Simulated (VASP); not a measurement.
# WS2 in VASP: single point with PBE+D3(BJ)

Aim: the single point of WS2 with PBE+D3(BJ).

Program: VASP 6.6.1. These are calculated values, not measurements. Logs are shortened: lines on timing, memory, paths and dates and some standing lists are left out, and cuts for length are marked.

## Step 1: The cell of the first run

The cell holds a slab with vacuum, 3 atoms: a = 2.938 Å, b = 2.938 Å, c = 15.415 Å, α = 90.00°, β = 90.00°, γ = 120.00°.

## Step 2: Single point, PBE+D3(BJ)

INCAR

```
PREC = Accurate ; ENCUT = 500
EDIFF = 1E-6 ; ISMEAR = -4
SIGMA = 0.05 ; LREAL = F
LASPH = T ; NELM = 120
ALGO = Normal ; ISIF = 2
LWAVE = F ; LCHARG = F
GGA = PE ; IVDW = 12
NBANDS = 20 ; GGA_COMPAT = F
```

KPOINTS

```
regular mesh
0
Gamma
  18 18 3
```

POSCAR

```
WS2
1.0
    2.9385000000      0.0000000000      0.0000000000
   -1.4692500000      2.5448156490      0.0000000000
    0.0000000000      0.0000000000     15.4149000000
W S
1 2
Direct
    0.3333333333      0.6666666667      0.0000000000
    0.6666666667      0.3333333333      0.8922232797
    0.6666666667      0.3333333333      0.1077767203
```

Potentials or basis: VASP PAW PBE potentials, release 64 (W_sv, S).

Run with:

```
cat potpaw_PBE.64/W_sv/POTCAR potpaw_PBE.64/S/POTCAR > POTCAR
mpirun -np 1 vasp_std > vasp.out
```

OUTCAR:

```text
PREC = Accurate
   ENCUT = 500
   EDIFF = 1E-6
   ISMEAR = -4
   LREAL = F
   LASPH = T
   NELM = 120
   ISIF = 2
   GGA = PE
   IVDW = 12
 IVDW          = 12

 ion  position               nearest neighbor table
   1  0.333  0.667  0.000-   2 2.37   3 2.37   2 2.37   3 2.37   2 2.37   3 2.37
   2  0.667  0.333  0.892-   1 2.37   1 2.37   1 2.37
   3  0.667  0.333  0.108-   1 2.37   1 2.37   1 2.37

  LATTYP: Found a hexagonal cell.
 ALAT       =     2.9385000000
 C/A-ratio  =     5.2458397141

  Lattice vectors:

 A1 = (   2.9385000000,   0.0000000000,   0.0000000000)
 A2 = (  -1.4692500000,   2.5448156490,   0.0000000000)
 A3 = (   0.0000000000,   0.0000000000,  15.4149000000)

Analysis of symmetry for initial positions (statically):
=====================================================================
 Subroutine PRICEL returns:
 Original cell was already a primitive cell.

 Routine SETGRP: Setting up the symmetry group for a
 hexagonal supercell.

 Subroutine GETGRP returns: Found 12 space group operations
 (whereof 12 operations were pure point group operations)
 out of a pool of 24 trial point group operations.

The static configuration has the point symmetry D_3h.

Analysis of symmetry for dynamics (positions and initial velocities):
=====================================================================
 Subroutine PRICEL returns:
 Original cell was already a primitive cell.

 Routine SETGRP: Setting up the symmetry group for a
 hexagonal supercell.

 Subroutine GETGRP returns: Found 12 space group operations
 (whereof 12 operations were pure point group operations)
 out of a pool of 24 trial point group operations.

The dynamic configuration has the point symmetry D_3h.

 Subroutine INISYM returns: Found 12 space group operations
 (whereof 12 operations are pure point group operations),
 and found     1 'primitive' translations

----------------------------------------------------------------------------------------

                                     Primitive cell

  volume of cell :     115.2717

  direct lattice vectors                    reciprocal lattice vectors
     2.938500000  0.000000000  0.000000000     0.340309682  0.196477886  0.000000000
    -1.469250000  2.544815649  0.000000000     0.000000000  0.392955773  0.000000000
     0.000000000  0.000000000 15.414900000     0.000000000  0.000000000  0.064872299

  length of vectors
     2.938500000  2.938500000 15.414900000     0.392955773  0.392955773  0.064872299

  position of ions in fractional coordinates (direct lattice)
     0.333333333  0.666666667  0.000000000
     0.666666667  0.333333333  0.892223280
     0.666666667  0.333333333  0.107776720

  ion indices of the primitive-cell ions
   primitive index   ion index
                 1           1
                 2           2
                 3           3

----------------------------------------------------------------------------------------

 KPOINTS: regular mesh

Automatic generation of k-mesh.
 Grid dimensions read from file:
 generate k-points for:   18   18    3

 Generating k-lattice:

  Cartesian coordinates                     Fractional coordinates (reciprocal lattice)
     0.018906093  0.010915438  0.000000000     0.055555556  0.000000000  0.000000000
     0.000000000  0.021830876  0.000000000     0.000000000  0.055555556  0.000000000
     0.000000000  0.000000000  0.021624100     0.000000000  0.000000000  0.333333333

  Length of vectors
     0.021830876  0.021830876  0.021624100

  Shift w.r.t. Gamma in fractional coordinates (k-lattice)
     0.000000000  0.000000000  0.000000000

 TETIRR: Found    828 inequivalent tetrahedra from     5832

 Subroutine IBZKPT returns following result:
 ===========================================

 Found     74 irreducible k-points:

 Following reciprocal coordinates:
            Coordinates               Weight
  0.000000  0.000000  0.000000      1.000000
  0.055556 -0.000000  0.000000      6.000000
  0.111111 -0.000000  0.000000      6.000000
  0.166667  0.000000  0.000000      6.000000
  0.222222  0.000000  0.000000      6.000000
  0.277778  0.000000  0.000000      6.000000
[... 16 lines left out ...]
  0.333333  0.111111  0.000000     12.000000
  0.388889  0.111111  0.000000     12.000000
 [... further k-points ...]
   k-points           NKPTS =     74   k-points in BZ     NKDIM =     74   number of bands    NBANDS=     20
   number of dos      NEDOS =    301   number of ions     NIONS =      3
   total plane-waves  NPLWV =  64512
   dimension x,y,z NGX =    24 NGY =   24 NGZ =  112
   dimension x,y,z NGXF=    48 NGYF=   48 NGZF=  224
   ions per type =               1   2
   NGX,Y,Z   is equivalent  to a cutoff of  13.58, 13.58, 12.08 a.u.
   NGXF,Y,Z  is equivalent  to a cutoff of  27.16, 27.16, 24.16 a.u.
 SYSTEM =  unknown system
   PREC   = accura    normal or accurate (medium, high low for compatibility)
   ISTART =      0    job   : 0-new  1-cont  2-samecut
   ICHARG =      2    charge: 1-file 2-atom 10-const
   ISPIN  =      1    spin polarized calculation?
   LNONCOLLINEAR =      F non collinear calculations
   LSORBIT =      F    spin-orbit coupling
   LASPH  =      T    aspherical Exc in radial PAW
   ENCUT  =  500.0 eV  36.75 Ry    6.06 a.u.   5.36  5.36 28.10*2*pi/ulx,y,z
   NELM   =    120;   NELMIN=  2; NELMDL= -5     # of ELM steps
   EDIFF  = 0.1E-05   stopping-criterion for ELM
   LREAL  =      F    real-space projection
   EDIFFG = 0.1E-04   stopping-criterion for IOM
   NSW    =      0    number of steps for IOM
   IBRION =     -1    ionic relax: 0-MD 1-quasi-New 2-CG
   NFREE  =      0    steps in history (QN), initial steepest desc. (CG)
   ISIF   =      2    stress and relaxation
   ISYM   =      2    0-nonsym 1-usesym 2-fastsym
   POTIM  = 0.5000    time-step for ionic-motion
   TEBEG  =    0.0;   TEEND  =   0.0 temperature during run
   PSTRESS=    0.0 pullay stress
   NELECT =      26.0000    total number of electrons
   NUPDOWN=      -1.0000    fix difference up-down
   EMIN   =  10.00;   EMAX   =-10.00  energy-range for DOS
   EFERMI =   0.00;   METHOD = LEGACY
   ISMEAR =    -4;   SIGMA  =   0.05  broadening in eV -4-tet -1-fermi 0-gaus
   EFERMI_NEDOS =   21; number of points for ismear=-14 and -15
   IALGO  =     38    algorithm
   IMIX   =      4    mixing-type and parameters
     AMIX     =   0.40;   BMIX     =  1.00
     AMIX_MAG =   1.60;   BMIX_MAG =  1.00
  volume/ion in A,a.u.               =      38.42       259.30
  Fermi-wavevector in a.u.,A,eV,Ry     =   0.996533  1.883174 13.511648  0.993078
  Thomas-Fermi vector in A             =   2.128628
   LORBIT       =      0    0 simple, 1 ext, 2 COOP (PROOUT), +10 PAW based schemes
   GGA     = PE    functional components
   LHFCALC =     F    Hartree Fock is set to
   AEXX    =    0.0000 exact exchange contribution
   IVDW    =    12    specifies the selected vdW correction
   LEPSILON=     F    determine dielectric tensor
   LRPA    =     F    only Hartree local field effects (RPA)
 non-spin polarized calculation
 Fermi weights with tetrahedron method witout Bloechl corrections
  energy-cutoff  :      500.00
  volume of cell :      115.27
 maximum number of plane-waves:      2985
 NGX is ok and might be reduce to    24

 number of electron      26.0000002 magnetization

 Free energy of the ion-electron system (eV)
  ---------------------------------------------------
  ext. energy  EPLUGINS =         0.00000000
  ---------------------------------------------------
  free energy    TOTEN  =       -22.97067377 eV

  energy without entropy =      -22.97067377  energy(sigma->0) =      -22.97067377

 E-fermi :   0.2337     XC(G=0):  -5.4330

 val. band max:        0.2095130530   @ k =   0.3333   0.3333   0.0000
 cond. band min:       1.7297123186   @ k =   0.1667   0.1667   0.0000
 fundamental gap:      1.5201992656
 Fermi energy:         0.2337175815

 k-point     1 :       0.0000    0.0000    0.0000
  band No.  band energies     occupation
      1     -73.4665      2.00000
      2     -37.9112      2.00000
      3     -37.4095      2.00000
      4     -37.4095      2.00000
      5     -15.3293      2.00000
      6     -13.7958      2.00000
[... 12 lines left out ...]
     19       5.3980      0.00000
     20       6.8253      0.00000

 k-point     2 :       0.0556   -0.0000    0.0000
  band No.  band energies     occupation
      1     -73.4650      2.00000
      2     -37.9070      2.00000
      3     -37.4326      2.00000
      4     -37.4147      2.00000
      5     -15.2618      2.00000
      6     -13.7637      2.00000
[... 12 lines left out ...]
     19       5.4781      0.00000
     20       6.9445      0.00000

 k-point     3 :       0.1111   -0.0000    0.0000
  band No.  band energies     occupation
      1     -73.4606      2.00000
      2     -37.8948      2.00000
      3     -37.4989      2.00000
      4     -37.4297      2.00000
      5     -15.0633      2.00000
      6     -13.6691      2.00000
[... 12 lines left out ...]
     19       5.7125      0.00000
     20       7.1871      0.00000

 k-point     4 :       0.1667    0.0000    0.0000
  band No.  band energies     occupation
      1     -73.4538      2.00000
      2     -37.8762      2.00000
      3     -37.5991      2.00000
      4     -37.4526      2.00000
      5     -14.7454      2.00000
      6     -13.5172      2.00000
[... 12 lines left out ...]
     19       6.0808      0.00000
     20       7.4832      0.00000

 k-point     5 :       0.2222    0.0000    0.0000
  band No.  band energies     occupation
      1     -73.4455      2.00000
      2     -37.8532      2.00000
      3     -37.7201      2.00000
      4     -37.4806      2.00000
      5     -14.3266      2.00000
      6     -13.3179      2.00000
[... 12 lines left out ...]
     19       6.5435      0.00000
     20       7.7472      0.00000

 k-point     6 :       0.2778    0.0000    0.0000
  band No.  band energies     occupation
      1     -73.4367      2.00000
      2     -37.8465      2.00000
      3     -37.8286      2.00000
      4     -37.5102      2.00000
      5     -13.8338      2.00000
      6     -13.0864      2.00000
[... 12 lines left out ...]
     19       7.0195      0.00000
     20       7.7721      0.00000

 k-point     7 :       0.3333    0.0000    0.0000
  band No.  band energies     occupation
      1     -73.4284      2.00000
      2     -37.9633      2.00000
      3     -37.8054      2.00000
      4     -37.5378      2.00000
      5     -13.3056      2.00000
      6     -12.8460      2.00000
[... 12 lines left out ...]
     19       7.3360      0.00000
     20       7.7870      0.00000
[... 277 lines left out ...]
 k-point    20 :       0.1667    0.1111    0.0000
  band No.  band energies     occupation
      1     -73.4423      2.00000
      2     -37.8442      2.00000
      3     -37.7505      2.00000
      4     -37.5084      2.00000
      5     -14.1530      2.00000
      6     -13.2342      2.00000
[... 12 lines left out ...]
     19       6.8000      0.00000
     20       8.0619      0.00000

 k-point    21 :       0.2222    0.1111    0.0000
  band No.  band energies     occupation
      1     -73.4340      2.00000
      2     -37.8595      2.00000
      3     -37.8211      2.00000
      4     -37.5460      2.00000
      5     -13.6727      2.00000
      6     -13.0076      2.00000
[... 12 lines left out ...]
     19       7.3122      0.00000
     20       8.1751      0.00000

 k-point    22 :       0.2778    0.1111    0.0000
  band No.  band energies     occupation
      1     -73.4262      2.00000
      2     -37.9601      2.00000
      3     -37.7992      2.00000
      4     -37.5814      2.00000
      5     -13.1588      2.00000
      6     -12.7712      2.00000
[... 12 lines left out ...]
     19       7.7630      0.00000
     20       7.9222      0.00000

 k-point    23 :       0.3333    0.1111    0.0000
  band No.  band energies     occupation
      1     -73.4198      2.00000
      2     -38.0410      2.00000
      3     -37.7814      2.00000
      4     -37.6101      2.00000
      5     -12.6715      2.00000
      6     -12.5565      2.00000
[... 12 lines left out ...]
     19       8.1461      0.00000
     20       8.2412      0.00000

 k-point    24 :       0.3889    0.1111    0.0000
  band No.  band energies     occupation
      1     -73.4157      2.00000
      2     -38.0933      2.00000
      3     -37.7697      2.00000
      4     -37.6289      2.00000
      5     -12.4027      2.00000
      6     -12.3022      2.00000
[... 12 lines left out ...]
     19       8.6018      0.00000
     20       8.6763      0.00000

 [... further k-points ...]

------------------------ aborting loop because EDIFF is reached ----------------------------------------

 Edisp (eV)   -1.06663

 E8    (eV) :    -0.4784

  FORCE on cell =-STRESS in cart. coord.  units (eV):
  Direction    XX          YY          ZZ          XY          YZ          ZX
  --------------------------------------------------------------------------------------
  -------------------------------------------------------------------------------------
  Total       8.07550     8.07550    -0.04257    -0.00000    -0.00000     0.00000
  in kB     112.24250   112.24250    -0.59162    -0.00000    -0.00000     0.00000
  external pressure =       74.63 kB  Pullay stress =        0.00 kB

 VOLUME and BASIS-vectors are now :
 -----------------------------------------------------------------------------
  energy-cutoff  :      500.00
  volume of cell :      115.27
      direct lattice vectors                 reciprocal lattice vectors
     2.938500000  0.000000000  0.000000000     0.340309682  0.196477886  0.000000000
    -1.469250000  2.544815649  0.000000000     0.000000000  0.392955773  0.000000000
     0.000000000  0.000000000 15.414900000     0.000000000  0.000000000  0.064872299

 POSITION                                       TOTAL-FORCE (eV/Angst)
 -----------------------------------------------------------------------------------
     -0.00000      1.69654      0.00000        -0.000000      0.000000      0.000000
      1.46925      0.84827     13.75353         0.000000     -0.000000     -0.003814
      1.46925      0.84827      1.66137         0.000000     -0.000000      0.003814
 -----------------------------------------------------------------------------------
    total drift:                                0.000000     -0.000000     -0.000000

  FREE ENERGIE OF THE ION-ELECTRON SYSTEM (eV)
  ---------------------------------------------------
  free  energy   TOTEN  =       -24.0373058836 eV

  energy  without entropy=      -24.0373058836  energy(sigma->0) =      -24.03730588
```

Wall time 3 min (1 thread of Intel Xeon 8259CL, shared host); peak memory 0.34 GiB.

What came out:

```yaml
Free_energy: -24.0373 eV
Largest_force: 0.004 eV/Å
Band_gap_on_the_k_mesh: 1.52 eV (least direct gap 2.31 eV)
Dispersion_energy_per_atom: -0.356 eV
```

Forces on the atoms (eV/Å):
```
W    0.000  0.000  0.000
S    0.000  0.000 -0.004
S    0.000  0.000  0.004
```

Caveat: there is no dipole correction, which matters where the two faces differ; spin-orbit coupling is left out, which moves the levels of the heavy elements.
